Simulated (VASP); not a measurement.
# Pb (Fm-3m) in VASP: further runs

The runs below take Pb through single point, with PBE, RPBE.

All numbers are computed with VASP 6.6.1; they aren't measurements. Logs are shortened: lines on timing, memory, paths and dates and some standing lists are left out, and cuts for length are marked.

### 1 The cell of the first run

It takes space group Fm-3m (No. 225, cubic). The conventional cell has a = 4.950 Å, b = 4.950 Å, c = 4.950 Å, α = 90.00°, β = 90.00°, γ = 90.00°. Pb (site symmetry m-3m) has 12 Pb at 3.50 Å within 4.6 Å.

### 2 Single point, PBE

The input, INCAR:

```
SYSTEM = Pb
  PREC = Accurate
  ENCUT = 500
  EDIFF = 1E-6
  ISMEAR = 0
  SIGMA = 0.1
  LREAL = .False.
  LASPH = .True.
  NELM = 120
  ALGO = Normal
  ISIF = 2
  LWAVE = .False.
  LCHARG = .True.
  GGA = PE
  LELF = .True.
  LVHAR = .True.
  NBANDS = 13
  GGA_COMPAT = .False.
```

The input, KPOINTS:

```
Automatic mesh
0
Gamma
  14 14 14
  0 0 0
```

The input, POSCAR:

```
Pb
1.0
    0.0000000000      2.4750200000      2.4750200000
    2.4750200000      0.0000000000      2.4750200000
    2.4750200000      2.4750200000      0.0000000000
Pb
1
Direct
    0.0000000000      0.0000000000      0.0000000000
```

Potentials or basis: VASP PAW PBE potentials, release 64 (Pb_d).

On the command line:

```console
$ cat potpaw_PBE.64/Pb_d/POTCAR > POTCAR
$ mpirun -np 1 vasp_std > vasp.out
```

OUTCAR:

```text
SYSTEM = Pb
   PREC = Accurate
   ENCUT = 500
   EDIFF = 1E-6
   ISMEAR = 0
   LREAL = .False.
   LASPH = .True.
   NELM = 120
   ISIF = 2
   GGA = PE

 ion  position               nearest neighbor table
   1  0.000  0.000  0.000-

  LATTYP: Found a face centered cubic cell.
 ALAT       =     4.9500400000

  Lattice vectors:

 A1 = (   0.0000000000,   2.4750200000,   2.4750200000)
 A2 = (   2.4750200000,   0.0000000000,   2.4750200000)
 A3 = (   2.4750200000,   2.4750200000,   0.0000000000)

Analysis of symmetry for initial positions (statically):
=====================================================================
 Subroutine PRICEL returns:
 Original cell was already a primitive cell.

 Routine SETGRP: Setting up the symmetry group for a
 face centered cubic supercell.

 Subroutine GETGRP returns: Found 48 space group operations
 (whereof 48 operations were pure point group operations)
 out of a pool of 48 trial point group operations.

The static configuration has the point symmetry O_h .

Analysis of symmetry for dynamics (positions and initial velocities):
=====================================================================
 Subroutine PRICEL returns:
 Original cell was already a primitive cell.

 Routine SETGRP: Setting up the symmetry group for a
 face centered cubic supercell.

 Subroutine GETGRP returns: Found 48 space group operations
 (whereof 48 operations were pure point group operations)
 out of a pool of 48 trial point group operations.

The dynamic configuration has the point symmetry O_h .

 Subroutine INISYM returns: Found 48 space group operations
 (whereof 48 operations are pure point group operations),
 and found     1 'primitive' translations

----------------------------------------------------------------------------------------

                                     Primitive cell

  volume of cell :      30.3226

  direct lattice vectors                    reciprocal lattice vectors
     0.000000000  2.475020000  2.475020000    -0.202018570  0.202018570  0.202018570
     2.475020000  0.000000000  2.475020000     0.202018570 -0.202018570  0.202018570
     2.475020000  2.475020000  0.000000000     0.202018570  0.202018570 -0.202018570

  length of vectors
     3.500206851  3.500206851  3.500206851     0.349906427  0.349906427  0.349906427

  position of ions in fractional coordinates (direct lattice)
     0.000000000  0.000000000  0.000000000

  ion indices of the primitive-cell ions
   primitive index   ion index
                 1           1

----------------------------------------------------------------------------------------

 KPOINTS: Automatic mesh

Automatic generation of k-mesh.
 Grid dimensions read from file:
 generate k-points for:   14   14   14

 Generating k-lattice:

  Cartesian coordinates                     Fractional coordinates (reciprocal lattice)
    -0.014429898  0.014429898  0.014429898     0.071428571  0.000000000  0.000000000
     0.014429898 -0.014429898  0.014429898     0.000000000  0.071428571  0.000000000
     0.014429898  0.014429898 -0.014429898     0.000000000  0.000000000  0.071428571

  Length of vectors
     0.024993316  0.024993316  0.024993316

  Shift w.r.t. Gamma in fractional coordinates (k-lattice)
     0.000000000  0.000000000  0.000000000

 Subroutine IBZKPT returns following result:
 ===========================================

 Found    104 irreducible k-points:

 Following reciprocal coordinates:
            Coordinates               Weight
  0.000000  0.000000  0.000000      1.000000
  0.071429  0.000000  0.000000      8.000000
  0.142857  0.000000  0.000000      8.000000
  0.214286  0.000000  0.000000      8.000000
  0.285714  0.000000  0.000000      8.000000
  0.357143  0.000000  0.000000      8.000000
[... 16 lines left out ...]
  0.214286  0.142857  0.000000     24.000000
  0.285714  0.142857  0.000000     24.000000
 [... further k-points ...]
   k-points           NKPTS =    104   k-points in BZ     NKDIM =    104   number of bands    NBANDS=     13
   number of dos      NEDOS =    301   number of ions     NIONS =      1
   total plane-waves  NPLWV =  21952
   dimension x,y,z NGX =    28 NGY =   28 NGZ =   28
   dimension x,y,z NGXF=    56 NGYF=   56 NGZF=   56
   ions per type =               1
   NGX,Y,Z   is equivalent  to a cutoff of  13.30, 13.30, 13.30 a.u.
   NGXF,Y,Z  is equivalent  to a cutoff of  26.60, 26.60, 26.60 a.u.
 SYSTEM =  Pb
   PREC   = accura    normal or accurate (medium, high low for compatibility)
   ISTART =      0    job   : 0-new  1-cont  2-samecut
   ICHARG =      2    charge: 1-file 2-atom 10-const
   ISPIN  =      1    spin polarized calculation?
   LNONCOLLINEAR =      F non collinear calculations
   LSORBIT =      F    spin-orbit coupling
   LASPH  =      T    aspherical Exc in radial PAW
   ENCUT  =  500.0 eV  36.75 Ry    6.06 a.u.   6.38  6.38  6.38*2*pi/ulx,y,z
   NELM   =    120;   NELMIN=  2; NELMDL= -5     # of ELM steps
   EDIFF  = 0.1E-05   stopping-criterion for ELM
   LREAL  =      F    real-space projection
   EDIFFG = 0.1E-04   stopping-criterion for IOM
   NSW    =      0    number of steps for IOM
   IBRION =     -1    ionic relax: 0-MD 1-quasi-New 2-CG
   NFREE  =      0    steps in history (QN), initial steepest desc. (CG)
   ISIF   =      2    stress and relaxation
   ISYM   =      2    0-nonsym 1-usesym 2-fastsym
   POTIM  = 0.5000    time-step for ionic-motion
   TEBEG  =    0.0;   TEEND  =   0.0 temperature during run
   PSTRESS=    0.0 pullay stress
   NELECT =      14.0000    total number of electrons
   NUPDOWN=      -1.0000    fix difference up-down
   EMIN   =  10.00;   EMAX   =-10.00  energy-range for DOS
   EFERMI =   0.00;   METHOD = LEGACY
   ISMEAR =     0;   SIGMA  =   0.10  broadening in eV -4-tet -1-fermi 0-gaus
   EFERMI_NEDOS =   21; number of points for ismear=-14 and -15
   IALGO  =     38    algorithm
   IMIX   =      4    mixing-type and parameters
     AMIX     =   0.40;   BMIX     =  1.00
     AMIX_MAG =   1.60;   BMIX_MAG =  1.00
  volume/ion in A,a.u.               =      30.32       204.63
  Fermi-wavevector in a.u.,A,eV,Ry     =   1.265306  2.391081 21.782907  1.600999
  Thomas-Fermi vector in A             =   2.398566
   LORBIT       =      0    0 simple, 1 ext, 2 COOP (PROOUT), +10 PAW based schemes
   GGA     = PE    functional components
   LHFCALC =     F    Hartree Fock is set to
   AEXX    =    0.0000 exact exchange contribution
   IVDW    =     0    specifies the selected vdW correction
   LEPSILON=     F    determine dielectric tensor
   LRPA    =     F    only Hartree local field effects (RPA)
 non-spin polarized calculation
 Gauss-broadening in eV      SIGMA  =   0.10
  energy-cutoff  :      500.00
  volume of cell :       30.32
 maximum number of plane-waves:       785
 NGX is ok and might be reduce to    28

 number of electron      13.9999999 magnetization

 Free energy of the ion-electron system (eV)
  ---------------------------------------------------
  ext. energy  EPLUGINS =         0.00000000
  ---------------------------------------------------
  free energy    TOTEN  =        -3.55642902 eV

  energy without entropy =       -3.55429022  energy(sigma->0) =       -3.55535962

 E-fermi :   7.3210     XC(G=0): -10.1848

 val. band max:        7.1815760610   @ k =   0.3571   0.1429   0.0714
 cond. band min:       7.3248741880   @ k =  -0.2857   0.2857   0.0714
 fundamental gap:      0.1432981270
 Fermi energy:         7.3210237632

 k-point     1 :       0.0000    0.0000    0.0000
  band No.  band energies     occupation
      1      -9.7898      2.00000
      2      -9.7898      2.00000
      3      -9.7898      2.00000
      4      -9.6497      2.00000
      5      -9.6497      2.00000
      6      -4.4722      2.00000
      7      14.7005      0.00000
      8      14.7005      0.00000
      9      14.7005      0.00000
     10      17.0452      0.00000
     11      18.6218      0.00000
     12      19.7666      0.00000
     13      19.7666      0.00000

 k-point     2 :       0.0714    0.0000    0.0000
  band No.  band energies     occupation
      1      -9.7900      2.00000
      2      -9.7824      2.00000
      3      -9.7824      2.00000
      4      -9.6503      2.00000
      5      -9.6503      2.00000
      6      -4.3739      2.00000
      7      13.5053      0.00000
      8      14.5766      0.00000
      9      14.5766      0.00000
     10      16.8162      0.00000
     11      19.1515      0.00000
     12      19.9869      0.00000
     13      19.9869      0.00000

 k-point     3 :       0.1429    0.0000    0.0000
  band No.  band energies     occupation
      1      -9.7912      2.00000
      2      -9.7655      2.00000
      3      -9.7655      2.00000
      4      -9.6477      2.00000
      5      -9.6477      2.00000
      6      -4.0789      2.00000
      7      11.3355      0.00000
      8      14.2617      0.00000
      9      14.2617      0.00000
     10      16.5336      0.00000
     11      19.9555      0.00000
     12      20.4187      0.00000
     13      20.4920      0.00000

 k-point     4 :       0.2143    0.0000    0.0000
  band No.  band energies     occupation
      1      -9.7950      2.00000
      2      -9.7543      2.00000
      3      -9.7543      2.00000
      4      -9.6304      2.00000
      5      -9.6304      2.00000
      6      -3.5888      2.00000
      7       9.1053      0.00000
      8      13.8640      0.00000
      9      13.8640      0.00000
     10      16.3261      0.00000
     11      19.2483      0.00000
     12      19.9727      0.00000
     13      19.9727      0.00000

 k-point     5 :       0.2857    0.0000    0.0000
  band No.  band energies     occupation
      1      -9.8016      2.00000
      2      -9.7572      2.00000
      3      -9.7572      2.00000
      4      -9.5952      2.00000
      5      -9.5952      2.00000
      6      -2.9150      2.00000
      7       7.0159      1.99998
      8      13.4725      0.00000
      9      13.4725      0.00000
     10      16.2220      0.00000
     11      18.3504      0.00000
     12      19.3331      0.00000
     13      19.3331      0.00000
[... 257 lines left out ...]
 k-point    22 :       0.1429    0.1429    0.0000
  band No.  band energies     occupation
      1      -9.8208      2.00000
      2      -9.7347      2.00000
      3      -9.7347      2.00000
      4      -9.6834      2.00000
      5      -9.6267      2.00000
      6      -3.9482      2.00000
      7      12.2779      0.00000
      8      12.9850      0.00000
      9      12.9850      0.00000
     10      15.8584      0.00000
     11      17.7953      0.00000
     12      21.8616      0.00000
     13      21.9882      0.00000

 k-point    23 :       0.2143    0.1429    0.0000
  band No.  band energies     occupation
      1      -9.8302      2.00000
      2      -9.7189      2.00000
      3      -9.7116      2.00000
      4      -9.6884      2.00000
      5      -9.6109      2.00000
      6      -3.5888      2.00000
      7      10.5619      0.00000
      8      12.4286      0.00000
      9      12.7419      0.00000
     10      15.9022      0.00000
     11      16.9130      0.00000
     12      21.4713      0.00000
     13      22.3318      0.00000

 k-point    24 :       0.2857    0.1429    0.0000
  band No.  band energies     occupation
      1      -9.8308      2.00000
      2      -9.7320      2.00000
      3      -9.7038      2.00000
      4      -9.6619      2.00000
      5      -9.5806      2.00000
      6      -3.0393      2.00000
      7       8.5278      0.00000
      8      12.0118      0.00000
      9      12.2583      0.00000
     10      15.7153      0.00000
     11      17.3155      0.00000
     12      21.0382      0.00000
     13      21.6805      0.00000

 [... further k-points ...]

------------------------ aborting loop because EDIFF is reached ----------------------------------------

  FORCE on cell =-STRESS in cart. coord.  units (eV):
  Direction    XX          YY          ZZ          XY          YZ          ZX
  --------------------------------------------------------------------------------------
  -------------------------------------------------------------------------------------
  Total        0.4513317      0.4513317      0.4513317      0.0000000      0.0000000      0.0000000
  in kB       23.8473586     23.8473586     23.8473586      0.0000000      0.0000000      0.0000000
  external PRESSURE =      23.8473586 kB  Pullay stress =       0.0000000 kB

 VOLUME and BASIS-vectors are now :
 -----------------------------------------------------------------------------
  energy-cutoff  :      500.00
  volume of cell :       30.32
      direct lattice vectors                 reciprocal lattice vectors
     0.000000000  2.475020000  2.475020000    -0.202018570  0.202018570  0.202018570
     2.475020000  0.000000000  2.475020000     0.202018570 -0.202018570  0.202018570
     2.475020000  2.475020000  0.000000000     0.202018570  0.202018570 -0.202018570

 POSITION                                       TOTAL-FORCE (eV/Angst)
 -----------------------------------------------------------------------------------
      0.00000      0.00000      0.00000         0.000000     -0.000000     -0.000000
 -----------------------------------------------------------------------------------
    total drift:                               -0.000000     -0.000000     -0.000000

  FREE ENERGIE OF THE ION-ELECTRON SYSTEM (eV)
  ---------------------------------------------------
  free  energy   TOTEN  =        -3.5564290208 eV

  energy  without entropy=       -3.5542902226  energy(sigma->0) =       -3.55535962
```

It used 30 s of CPU time on 1 thread of Intel Xeon 8481C, with other jobs on the host.

What came out:

* Free energy: -3.5564 eV
* Pressure: 2.4 GPa
* Band gap on the k mesh: zero (bands 7 and 8 overlap by 8.98 eV)

Caveat: spin-orbit coupling is left out, which moves the levels of the heavy elements.

[end of part 1 of 2]

The gap in the log of VASP goes by the Fermi energy; the results here count the filled bands.